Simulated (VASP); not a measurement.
# TiTe2 (P-3m1) in VASP: single point with PBE

Aim: the single point of TiTe2 with PBE.

Everything below comes from runs of VASP 6.6.1. Logs are shortened: lines on timing, memory, paths and dates and some standing lists are left out, and cuts for length are marked.

## Step 1: The cell of the first run

It takes space group P-3m1 (No. 164, trigonal). The conventional cell has a = 3.777 Å, b = 3.777 Å, c = 7.473 Å, α = 90.00°, β = 90.00°, γ = 120.00°. Within 3.9 Å of Ti (site symmetry -3m) lie 6 Te at 2.93 Å and 6 Ti at 3.78 Å. Within 3.9 Å of Te (site symmetry 3m) lie 3 Ti at 2.93 Å and 6 Te at 3.78 Å.

## Step 2: Single point, PBE (strain +0.1500 x Voigt [0, 0, 1, 0, 0, 0])

File INCAR:

```
SYSTEM = TiTe2
PREC     = Accurate       ! precision mode
ENCUT    = 500            ! plane-wave cutoff, eV
EDIFF    = 1E-6           ! SCF threshold, eV
ISMEAR   = 0              ! smearing method
SIGMA    = 0.15           ! smearing width, eV
LREAL    = .False.        ! projectors in reciprocal space
LASPH    = .True.         ! aspherical terms in the spheres
NELM     = 120            ! most SCF steps
ALGO     = Normal         ! electronic algorithm
ISIF     = 2              ! what is computed and relaxed
LWAVE    = .False.        ! write WAVECAR
LCHARG   = .False.        ! write CHGCAR
GGA      = PE             ! functional
NBANDS   = 19             ! bands
GGA_COMPAT= .False.
```

File KPOINTS:

```
Automatic mesh
0
Gamma
  12 12 8
  0 0 0
```

File POSCAR:

```
TiTe2
1.0
    3.7770008876      0.0000000000      0.0000000000
   -1.8885004438      3.2709787188      0.0000000000
    0.0000000000      0.0000000000      7.4727000000
Ti Te
1 2
Direct
    0.0000000000      0.0000000000      0.0000000000
    0.6666666667      0.3333333333      0.2628000000
    0.3333333333      0.6666666667      0.7372000000
```

Potentials or basis: VASP PAW PBE potentials, release 64 (Ti_sv, Te).

Command:

```console
> cat potpaw_PBE.64/Ti_sv/POTCAR potpaw_PBE.64/Te/POTCAR > POTCAR
> mpirun -np 1 vasp_std > vasp.out
```

OUTCAR:

```text
SYSTEM = TiTe2
   PREC = Accurate
   ENCUT = 500
   EDIFF = 1E-6
   ISMEAR = 0
   LREAL = .False.
   LASPH = .True.
   NELM = 120
   ISIF = 2
   GGA = PE

 ion  position               nearest neighbor table
   1  0.000  0.000  0.000-   2 2.93   3 2.93   2 2.93   3 2.93   2 2.93   3 2.93
   2  0.667  0.333  0.263-   1 2.93   1 2.93   1 2.93
   3  0.333  0.667  0.737-   1 2.93   1 2.93   1 2.93

  LATTYP: Found a hexagonal cell.
 ALAT       =     3.7770008876
 C/A-ratio  =     1.9784745152

  Lattice vectors:

 A1 = (   3.7770008876,   0.0000000000,   0.0000000000)
 A2 = (  -1.8885004438,   3.2709787188,   0.0000000000)
 A3 = (   0.0000000000,   0.0000000000,   7.4727000000)

Analysis of symmetry for initial positions (statically):
=====================================================================
 Subroutine PRICEL returns:
 Original cell was already a primitive cell.

 Routine SETGRP: Setting up the symmetry group for a
 hexagonal supercell.

 Subroutine GETGRP returns: Found 12 space group operations
 (whereof 12 operations were pure point group operations)
 out of a pool of 24 trial point group operations.

The static configuration has the point symmetry D_3d.

Analysis of symmetry for dynamics (positions and initial velocities):
=====================================================================
 Subroutine PRICEL returns:
 Original cell was already a primitive cell.

 Routine SETGRP: Setting up the symmetry group for a
 hexagonal supercell.

 Subroutine GETGRP returns: Found 12 space group operations
 (whereof 12 operations were pure point group operations)
 out of a pool of 24 trial point group operations.

The dynamic configuration has the point symmetry D_3d.

 Subroutine INISYM returns: Found 12 space group operations
 (whereof 12 operations are pure point group operations),
 and found     1 'primitive' translations

----------------------------------------------------------------------------------------

                                     Primitive cell

  volume of cell :      92.3214

  direct lattice vectors                    reciprocal lattice vectors
     3.777000888  0.000000000  0.000000000     0.264760330  0.152859448  0.000000000
    -1.888500444  3.270978719  0.000000000     0.000000000  0.305718895  0.000000000
     0.000000000  0.000000000  7.472700000     0.000000000  0.000000000  0.133820440

  length of vectors
     3.777000888  3.777000888  7.472700000     0.305718895  0.305718895  0.133820440

  position of ions in fractional coordinates (direct lattice)
     0.000000000  0.000000000  0.000000000
     0.666666667  0.333333333  0.262800000
     0.333333333  0.666666667  0.737200000

  ion indices of the primitive-cell ions
   primitive index   ion index
                 1           1
                 2           2
                 3           3

----------------------------------------------------------------------------------------

 KPOINTS: Automatic mesh

Automatic generation of k-mesh.
 Grid dimensions read from file:
 generate k-points for:   12   12    8

 Generating k-lattice:

  Cartesian coordinates                     Fractional coordinates (reciprocal lattice)
     0.022063361  0.012738287  0.000000000     0.083333333  0.000000000  0.000000000
     0.000000000  0.025476575  0.000000000     0.000000000  0.083333333  0.000000000
     0.000000000  0.000000000  0.016727555     0.000000000  0.000000000  0.125000000

  Length of vectors
     0.025476575  0.025476575  0.016727555

  Shift w.r.t. Gamma in fractional coordinates (k-lattice)
     0.000000000  0.000000000  0.000000000

 Subroutine IBZKPT returns following result:
 ===========================================

 Found    131 irreducible k-points:

 Following reciprocal coordinates:
            Coordinates               Weight
  0.000000  0.000000  0.000000      1.000000
  0.083333 -0.000000  0.000000      6.000000
  0.166667  0.000000  0.000000      6.000000
  0.250000  0.000000  0.000000      6.000000
  0.333333  0.000000  0.000000      6.000000
  0.416667  0.000000  0.000000      6.000000
[... 16 lines left out ...]
  0.166667  0.000000  0.125000      6.000000
  0.000000  0.166667  0.125000      6.000000
 [... further k-points ...]
   k-points           NKPTS =    131   k-points in BZ     NKDIM =    131   number of bands    NBANDS=     19
   number of dos      NEDOS =    301   number of ions     NIONS =      3
   total plane-waves  NPLWV =  42336
   dimension x,y,z NGX =    28 NGY =   28 NGZ =   54
   dimension x,y,z NGXF=    56 NGYF=   56 NGZF=  108
   ions per type =               1   2
   NGX,Y,Z   is equivalent  to a cutoff of  12.32, 12.32, 12.01 a.u.
   NGXF,Y,Z  is equivalent  to a cutoff of  24.65, 24.65, 24.03 a.u.
 SYSTEM =  TiTe2
   PREC   = accura    normal or accurate (medium, high low for compatibility)
   ISTART =      0    job   : 0-new  1-cont  2-samecut
   ICHARG =      2    charge: 1-file 2-atom 10-const
   ISPIN  =      1    spin polarized calculation?
   LNONCOLLINEAR =      F non collinear calculations
   LSORBIT =      F    spin-orbit coupling
   LASPH  =      T    aspherical Exc in radial PAW
   ENCUT  =  500.0 eV  36.75 Ry    6.06 a.u.   6.89  6.89 13.62*2*pi/ulx,y,z
   NELM   =    120;   NELMIN=  2; NELMDL= -5     # of ELM steps
   EDIFF  = 0.1E-05   stopping-criterion for ELM
   LREAL  =      F    real-space projection
   EDIFFG = 0.1E-04   stopping-criterion for IOM
   NSW    =      0    number of steps for IOM
   IBRION =     -1    ionic relax: 0-MD 1-quasi-New 2-CG
   NFREE  =      0    steps in history (QN), initial steepest desc. (CG)
   ISIF   =      2    stress and relaxation
   ISYM   =      2    0-nonsym 1-usesym 2-fastsym
   POTIM  = 0.5000    time-step for ionic-motion
   TEBEG  =    0.0;   TEEND  =   0.0 temperature during run
   PSTRESS=    0.0 pullay stress
   NELECT =      24.0000    total number of electrons
   NUPDOWN=      -1.0000    fix difference up-down
   EMIN   =  10.00;   EMAX   =-10.00  energy-range for DOS
   EFERMI =   0.00;   METHOD = LEGACY
   ISMEAR =     0;   SIGMA  =   0.15  broadening in eV -4-tet -1-fermi 0-gaus
   EFERMI_NEDOS =   21; number of points for ismear=-14 and -15
   IALGO  =     38    algorithm
   IMIX   =      4    mixing-type and parameters
     AMIX     =   0.40;   BMIX     =  1.00
     AMIX_MAG =   1.60;   BMIX_MAG =  1.00
  volume/ion in A,a.u.               =      30.77       207.67
  Fermi-wavevector in a.u.,A,eV,Ry     =   1.044827  1.974437 14.852988  1.091664
  Thomas-Fermi vector in A             =   2.179597
   LORBIT       =      0    0 simple, 1 ext, 2 COOP (PROOUT), +10 PAW based schemes
   GGA     = PE    functional components
   LHFCALC =     F    Hartree Fock is set to
   AEXX    =    0.0000 exact exchange contribution
   IVDW    =     0    specifies the selected vdW correction
   LEPSILON=     F    determine dielectric tensor
   LRPA    =     F    only Hartree local field effects (RPA)
 non-spin polarized calculation
 Gauss-broadening in eV      SIGMA  =   0.15
  energy-cutoff  :      500.00
  volume of cell :       92.32
 maximum number of plane-waves:      2378
   NGX = 13   NGY = 13   NGZ = 27

 number of electron      24.0000000 magnetization

 Free energy of the ion-electron system (eV)
  ---------------------------------------------------
  ext. energy  EPLUGINS =         0.00000000
  ---------------------------------------------------
  free energy    TOTEN  =       -15.83647421 eV

  energy without entropy =      -15.81470812  energy(sigma->0) =      -15.82559117

 E-fermi :   5.3708     XC(G=0):  -9.2294

 val. band max:        5.3694555380   @ k =   0.0000   0.3333   0.2500
 cond. band min:       5.3746019054   @ k =   0.2500   0.0000   0.1250
 fundamental gap:      0.0051463673
 Fermi energy:         5.3707900290

 k-point     1 :       0.0000    0.0000    0.0000
  band No.  band energies     occupation
      1     -52.3439      2.00000
      2     -28.5790      2.00000
      3     -28.5790      2.00000
      4     -28.5103      2.00000
      5      -6.4503      2.00000
      6      -5.6913      2.00000
[... 11 lines left out ...]
     18       9.6416      0.00000
     19      11.0463      0.00000

 k-point     2 :       0.0833   -0.0000    0.0000
  band No.  band energies     occupation
      1     -52.3437      2.00000
      2     -28.5813      2.00000
      3     -28.5795      2.00000
      4     -28.5098      2.00000
      5      -6.3788      2.00000
      6      -5.6392      2.00000
[... 11 lines left out ...]
     18       9.9404      0.00000
     19      11.5289      0.00000

 k-point     3 :       0.1667    0.0000    0.0000
  band No.  band energies     occupation
      1     -52.3433      2.00000
      2     -28.5875      2.00000
      3     -28.5811      2.00000
      4     -28.5086      2.00000
      5      -6.1714      2.00000
      6      -5.4906      2.00000
[... 11 lines left out ...]
     18      10.3661      0.00000
     19      11.8181      0.00000

 k-point     4 :       0.2500    0.0000    0.0000
  band No.  band energies     occupation
      1     -52.3427      2.00000
      2     -28.5959      2.00000
      3     -28.5831      2.00000
      4     -28.5070      2.00000
      5      -5.8515      2.00000
      6      -5.2716      2.00000
[... 407 lines left out ...]
     18      10.1594      0.00000
     19      11.5559      0.00000

 k-point    23 :       0.1667    0.0000    0.1250
  band No.  band energies     occupation
      1     -52.3433      2.00000
      2     -28.5875      2.00000
      3     -28.5811      2.00000
      4     -28.5086      2.00000
      5      -6.1515      2.00000
      6      -5.5190      2.00000
[... 11 lines left out ...]
     18      10.4817      0.00000
     19      11.7377      0.00000

 k-point    24 :       0.0000    0.1667    0.1250
  band No.  band energies     occupation
      1     -52.3433      2.00000
      2     -28.5875      2.00000
      3     -28.5811      2.00000
      4     -28.5086      2.00000
      5      -6.1489      2.00000
      6      -5.5228      2.00000
[... 11 lines left out ...]
     18      10.5417      0.00000
     19      11.9214      0.00000

 [... further k-points ...]

------------------------ aborting loop because EDIFF is reached ----------------------------------------

  FORCE on cell =-STRESS in cart. coord.  units (eV):
  Direction    XX          YY          ZZ          XY          YZ          ZX
  --------------------------------------------------------------------------------------
  -------------------------------------------------------------------------------------
  Total       -2.5250424     -2.5250424     -6.0763801      0.0000000      0.0000000      0.0000000
  in kB      -43.8204566    -43.8204566   -105.4515968      0.0000000      0.0000000      0.0000000
  external PRESSURE =     -64.3641700 kB  Pullay stress =       0.0000000 kB

 VOLUME and BASIS-vectors are now :
 -----------------------------------------------------------------------------
  energy-cutoff  :      500.00
  volume of cell :       92.32
      direct lattice vectors                 reciprocal lattice vectors
     3.777000888  0.000000000  0.000000000     0.264760330  0.152859448  0.000000000
    -1.888500444  3.270978719  0.000000000     0.000000000  0.305718895  0.000000000
     0.000000000  0.000000000  7.472700000     0.000000000  0.000000000  0.133820440

 POSITION                                       TOTAL-FORCE (eV/Angst)
 -----------------------------------------------------------------------------------
      0.00000      0.00000      0.00000         0.000000      0.000000      0.000000
      1.88850      1.09033      1.96383         0.000000      0.000000     -1.547067
     -0.00000      2.18065      5.50887        -0.000000      0.000000      1.547067
 -----------------------------------------------------------------------------------
    total drift:                                0.000000     -0.000000     -0.000000

  FREE ENERGIE OF THE ION-ELECTRON SYSTEM (eV)
  ---------------------------------------------------
  free  energy   TOTEN  =       -15.8364742145 eV

  energy  without entropy=      -15.8147081214  energy(sigma->0) =      -15.82559117
```

Run time: 4.8 min. Hardware: 1 thread of Intel Xeon (Emerald Rapids), shared host; peak memory 0.35 GiB.

What came out:

- Free energy: -15.8365 eV
- Pressure: -6.4 GPa
- Largest force: 1.547 eV/Å
- Band gap on the k mesh: zero (bands 12 and 13 overlap by 0.77 eV)

Forces on the atoms (eV/Å):
```
Ti   0.000  0.000  0.000
Te   0.000  0.000 -1.547
Te   0.000  0.000  1.547
```

Caveat: the cell differs from its parent crystal (strain +0.1500 x Voigt [0, 0, 1, 0, 0, 0]); the stress differs along the axes, from -11 to -4 GPa; spin-orbit coupling is left out, which moves the levels of the heavy elements; this functional lacks dispersion, which binds layers or chains, so the pressure and a relaxed spacing across them are unreliable; forces of over 1 eV/Å act on the atoms, so gaps and moduli don't describe the material at rest.
